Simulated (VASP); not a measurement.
Write the native input for VASP 6.6.1 that does the following.

- Task: single point
- Functional: PBEsol
- Potentials or basis: VASP PAW PBE potentials, release 64 (Zr_sv, O, Cl, H)
- Cutoff: 520 eV
- k mesh: 1 × 1 × 1
- Occupations: gaussian, width 0.03 eV
- Spin: no spin polarisation
- Dipole correction: no
- Further INCAR settings: LREAL = Auto; ALGO = Normal; EDIFF = 1e-06; NBANDS = 375; NELMDL = -8

The structure of Zr27HClO54 lies in POSCAR:

```
Zr27HClO54
1.0
   10.7975205487      0.0000000000      0.0000000000
    5.3987602744      9.3509270931      0.0000000000
    0.0000000000      0.0000000000     22.8467821754
Zr O Cl H
27 54 1 1
Direct
    0.1111111100      0.1111111100      0.1415813500
    0.4444444400      0.1111111100      0.1415813500
    0.7777777800      0.1111111100      0.1415813500
    0.1111111100      0.4444444400      0.1415813500
    0.4444444400      0.4444444400      0.1415813500
    0.7777777800      0.4444444400      0.1415813500
    0.1111111100      0.7777777800      0.1415813500
    0.4444444400      0.7777777800      0.1415813500
    0.7777777800      0.7777777800      0.1415813500
    0.8873895800      0.2229739300      0.2673419100
    0.2230035900      0.2222921800      0.2672894900
    0.5569587500      0.2260237300      0.2699981900
    0.8879308000      0.5556219500      0.2687517900
    0.2234797800      0.5549222400      0.2668555500
    0.5569465900      0.5503784800      0.2699597200
    0.8879242100      0.8897781900      0.2687588600
    0.2230103000      0.8880354100      0.2672947000
    0.5514876000      0.8909547800      0.2682931100
    0.0016254800     -0.0054446600      0.3955472200
    0.3307078300      0.0013002300      0.3941527400
    0.6674577900     -0.0054430400      0.3979787000
    0.0016531900      0.3371001300      0.3955469700
    0.3307060800      0.3291600200      0.3957558800
    0.6888768100      0.3222357900      0.4028450100
    0.0126721300      0.6602871800      0.3917202600
    0.3306798700      0.6734860600      0.3957667900
    0.6673538700      0.6711190900      0.3979377000
    0.1136472800      0.1098237000      0.4287853100
    0.4452652600      0.1100870200      0.4288703300
    0.7891907500      0.0904680700      0.4267802500
    0.1077143100      0.4438912600      0.4294916600
    0.3648954800      0.4842649200      0.4494016100
    0.7892521100      0.4536302900      0.4268265400
    0.1077014700      0.7817763000      0.4294945400
    0.4451680900      0.7780503200      0.4289012200
    0.7580764000      0.7876125100      0.4339885700
    0.8888888900      0.2222222200      0.1737381000
    0.2222222200      0.2222222200      0.1737381000
    0.5555555600      0.2222222200      0.1737381000
    0.8888888900      0.5555555600      0.1737381000
    0.2222222200      0.5555555600      0.1737381000
    0.5555555600      0.5555555600      0.1737381000
    0.8888888900      0.8888888900      0.1737381000
    0.2222222200      0.8888888900      0.1737381000
    0.5555555600      0.8888888900      0.1737381000
   -0.0024882200      0.0008202000      0.3023186600
    0.3288675800      0.0022490800      0.3008900400
    0.6614771200      0.0145868100      0.3048310700
   -0.0024618900      0.3350010800      0.3023157100
    0.3359270300      0.3296547100      0.3003417700
    0.6720774000      0.3306689600      0.2968851300
    0.0068694600      0.6632035600      0.2963858900
    0.3360119500      0.6676841800      0.3003475900
    0.6615376700      0.6571999000      0.3048040000
    0.1102825500      0.1115190300      0.2355625600
    0.4450708500      0.1085521500      0.2358030100
    0.7800307200      0.1079274700      0.2348709600
    0.1116088500      0.4415060400      0.2355460700
    0.4434549000      0.4449299400      0.2355671800
    0.7800679900      0.4453477500      0.2348499300
    0.1116140500      0.7802145600      0.2355643100
    0.4450630100      0.7797302700      0.2358030300
    0.7719380400      0.7807081300      0.2391493800
    0.8877316000      0.2228256100      0.3655757700
    0.2236584000      0.2229478800      0.3628879800
    0.5460322000      0.2532286800      0.3709007600
    0.8899119600      0.5691671600      0.3614802200
    0.2238021000      0.5547839100      0.3607953500
    0.5461840700      0.5342533900      0.3709538800
    0.8899427500      0.8742017800      0.3614716800
    0.2236586400      0.8867211500      0.3628637700
    0.5539987100      0.8895974400      0.3604880200
    0.0000000000      0.0000000000      0.1094246000
    0.3333333300      0.0000000000      0.1094246000
    0.6666666700      0.0000000000      0.1094246000
    0.0000000000      0.3333333300      0.1094246000
    0.3333333300      0.3333333300      0.1094246000
    0.6666666700      0.3333333300      0.1094246000
    0.0000000000      0.6666666700      0.1094246000
    0.3333333300      0.6666666700      0.1094246000
    0.6666666700      0.6666666700      0.1094246000
    0.6447951100      0.3442152500      0.5103942300
    0.4341227700      0.4496091300      0.4819941900
```

These files were run (other wordings do the same):

INCAR

```
SYSTEM = Zr27HClO54
  PREC = Accurate
  ENCUT = 520
  EDIFF = 1E-6
  ISMEAR = 0
  SIGMA = 0.03
  LREAL = Auto
  LASPH = .True.
  NELM = 120
  ALGO = Normal
  ISIF = 2
  LWAVE = .False.
  LCHARG = .False.
  GGA = PS
  NBANDS = 375
  GGA_COMPAT = .False.
  NELMDL = -8
  NCORE = 4
```

KPOINTS

```
Automatic mesh
0
Gamma
  1 1 1
  0 0 0
```

Potentials or basis: VASP PAW PBE potentials, release 64 (Zr_sv, O, Cl, H).

Run with:

```bash
$ cat potpaw_PBE.64/Zr_sv/POTCAR potpaw_PBE.64/O/POTCAR potpaw_PBE.64/Cl/POTCAR potpaw_PBE.64/H/POTCAR > POTCAR
$ mpirun -np 4 vasp_gam > vasp.out
```

Results of the run:

```
Largest force          : 0.712 eV/Å
Band gap on the k mesh : 3.50 eV
```

Caveat: the k points lie up to 0.67 Å⁻¹ apart; there is no dipole correction, which matters where the two faces differ; the PAW data sets were made with another functional, which shifts forces and pressure a little.

Wall time 12 min on 4 MPI ranks on Intel(R) Xeon(R) Platinum 8259CL CPU @ 2.50GHz (Skylake/Cascade Lake) (shared host), peak memory 0.71 GiB a rank.
